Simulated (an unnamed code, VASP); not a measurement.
## CoO in VASP and in the unnamed code

```
CELL_PARAMETERS angstrom
3.19765 0.00000 0.00000
-1.59882 2.76924 0.00000
0.00000 0.00000 5.22871
ATOMIC_POSITIONS crystal
Co 0.33333 0.66667 0.50336
Co 0.00000 0.00000 0.00347
O 0.33333 0.66667 0.87156
O 0.00000 0.00000 0.37161
```

Alike in both runs: task single point; functional PBE; k mesh 10 × 10 × 5; occupations fermi-dirac, width 0.05 eV; collinear spin.

```csv
,VASP,unnamed code
version,VASP 6.6.1,unnamed code
potentials or method,"VASP PAW PBE potentials, release 64 (Co, O)",unnamed-code PAW
plane-wave cutoff (eV),520,420
valence electrons in the cell,30,46
```

VASP gave:

```
pressure (GPa)                                                : -0.7
traceless stress, the component that is largest in VASP (GPa) : 0.52
rms of the force components (eV/Å)                            : 0.097
net moment per atom (μB)                                      : 0.00
size of the moment on the site where the two differ most (μB) : 2.29
```

**Question.** Estimate the unnamed code's values.

**Answer.** Pressure (GPa): -0.6; traceless stress, the component that is largest in VASP (GPa): 0.55; rms of the force components (eV/Å): 0.098; net moment per atom (μB): 0.00; size of the moment on the site where the two differ most (μB): 2.13.

Site moments also hang on the region over which each program counts them. Atom by atom the forces differ by 0.001 eV/Å (rms over components). VASP's potentials hold 30 valence electrons a cell and the unnamed code's 46, so a difference there can come from the potentials and not from the codes.

Cost of the runs:

|  | VASP | unnamed code |
| --- | --- | --- |
| wall time | not given | 16 s |
| run on | 1 core | 2 threads |
| processor | Intel Xeon Platinum 8488C (Sapphire Rapids) | Intel Xeon Platinum 8259CL (Skylake/Cascade Lake) |
| launch command | `mpirun -np 1 vasp_std > vasp.out` | `dft run input.yaml --threads 2 --pin off --max-ram 5632MiB --backend cpu --events-out ev --progress --plain --runs-dir out` |

Each run was timed once on a host shared with other jobs, which can slow it. A run may also have computed things that aren't shown. The unnamed code was a development build.
